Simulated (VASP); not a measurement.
Write the native input for VASP 6.6.1 that does the following.

```yaml
Task: single point
Functional: PBE
Potentials_or_basis: VASP PAW PBE potentials, release 64 (Mn_pv, P)
Cutoff: 500 eV
k_mesh: 4 × 4 × 4
Occupations: gaussian, width 0.1 eV
Spin: collinear spin, ferromagnetic start
Starting_moments: "[3.19, 3.19, 3.19, 3.19, 0.0, 0.0, 0.0, 0.0, 0.0, 0.0] μB"
Dipole_correction: no
Further_INCAR_settings: ALGO = Normal; EDIFF = 1e-06; NBANDS = 56
```

The structure of Mn2P3 lies in POSCAR:

```
Mn2P3
1.0
    5.4805887021      0.0000000000      0.0000000000
    0.0000000000      5.4805887021      0.0000000000
    0.0000000000      0.0000000000      5.4805887021
Mn P
4 6
Direct
    0.2500000000      0.2500000000      0.2500000000
    0.2500000000      0.7500000000      0.7500000000
    0.7500000000      0.7500000000      0.2500000000
    0.7500000000      0.2500000000      0.7500000000
    0.0000000000      0.5000000000      0.5000000000
    0.0000000000      0.5000000000      0.0000000000
    0.5000000000      0.0000000000      0.5000000000
    0.0000000000      0.0000000000      0.5000000000
    0.5000000000      0.0000000000      0.0000000000
    0.5000000000      0.5000000000      0.0000000000
```

One way to write it, as run:

INCAR

```
SYSTEM = Mn2P3
ALGO = Normal
EDIFF = 1E-6
ENCUT = 500
GGA = PE
GGA_COMPAT = .FALSE.
ISIF = 2
ISMEAR = 0
ISPIN = 2
LASPH = .TRUE.
LCHARG = .TRUE.
LELF = .TRUE.
LMAXMIX = 4
LORBIT = 11
LREAL = .FALSE.
LVHAR = .TRUE.
LWAVE = .FALSE.
MAGMOM = 3.19 3.19 3.19 3.19 0 0 0 0 0 0
NBANDS = 56
NELM = 200
PREC = Accurate
SIGMA = 0.1
```

KPOINTS

```
k-points
0
G
  4 4 4
  0 0 0
```

Potentials or basis: VASP PAW PBE potentials, release 64 (Mn_pv, P).

Command:

```console
$ cat potpaw_PBE.64/Mn_pv/POTCAR potpaw_PBE.64/P/POTCAR > POTCAR
$ mpirun -np 1 vasp_std > vasp.out
```

Results of the run:

| Quantity | Value |
| --- | --- |
| Pressure | -0.4 GPa |
| Net moment | 10.99 μB per cell |
| Site moments | Mn +2.69; P -0.06 μB |
| Valence electrons inside the program's atomic spheres | Mn 11.76; P 2.46 |

Caveat: only a ferromagnetic start was run, and an antiferromagnetic order may lie lower in energy.

Wall time 4 min on 1 thread of Intel Xeon 8259CL, on a shared host, peak memory 0.35 GiB.
